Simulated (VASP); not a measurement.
Set up this calculation in VASP 6.6.1, as the native input.

| Quantity | Value |
| --- | --- |
| Task | single point |
| Functional | PBE |
| Dispersion | D3(BJ) |
| Potentials or basis | VASP PAW PBE potentials, release 64 (Hf_pv, S, Se) |
| Cutoff | 400 eV |
| k mesh | 9 × 9 × 1 |
| Occupations | gaussian, width 0.02 eV |
| Spin | no spin polarisation |
| Dipole correction | yes |
| Further INCAR settings | ALGO = Normal; EDIFF = 1e-06; NBANDS = 18; NELMDL = -8 |

The structure of HfSeS lies in POSCAR:

```
HfSeS
1.0
    3.5770000000      0.0000000000      0.0000000000
   -1.7885000000      3.0977728693      0.0000000000
    0.0000000000      0.0000000000     32.0000000000
Hf S Se
1 1 1
Direct
    0.0000000000      0.0000000000      0.5024143740
    0.3333333333      0.6666666667      0.5495582479
    0.3333333333      0.6666666667      0.4480269979
```

The input as run:

INCAR

```
SYSTEM = HfSeS
PREC = Accurate
ENCUT = 400
EDIFF = 1E-6
ISMEAR = 0
SIGMA = 0.02
LREAL = .FALSE.
LASPH = .TRUE.
NELM = 120
ALGO = Normal
ISIF = 2
LWAVE = .FALSE.
LCHARG = .FALSE.
LDIPOL = .TRUE.
IDIPOL = 3
DIPOL = 0.5 0.5 0.500
GGA = PE
IVDW = 12
NBANDS = 18
GGA_COMPAT = .FALSE.
NELMDL = -8
```

KPOINTS

```
Automatic mesh
0
G
  9 9 1
  0 0 0
```

Potentials or basis: VASP PAW PBE potentials, release 64 (Hf_pv, S, Se).

The run is started by

```bash
$ cat potpaw_PBE.64/Hf_pv/POTCAR potpaw_PBE.64/S/POTCAR potpaw_PBE.64/Se/POTCAR > POTCAR
$ mpirun -np 1 vasp_std > vasp.out
```

It gave:

```yaml
Largest_force: 0.050 eV/Å
Band_gap_on_the_k_mesh: 0.93 eV (least direct gap 1.27 eV)
Dispersion_energy_per_atom: -0.249 eV
```

Caveat: spin-orbit coupling is left out, which moves the levels of the heavy elements.

It used 100 s of CPU time on 1 thread of Intel Xeon 8481C (shared host).
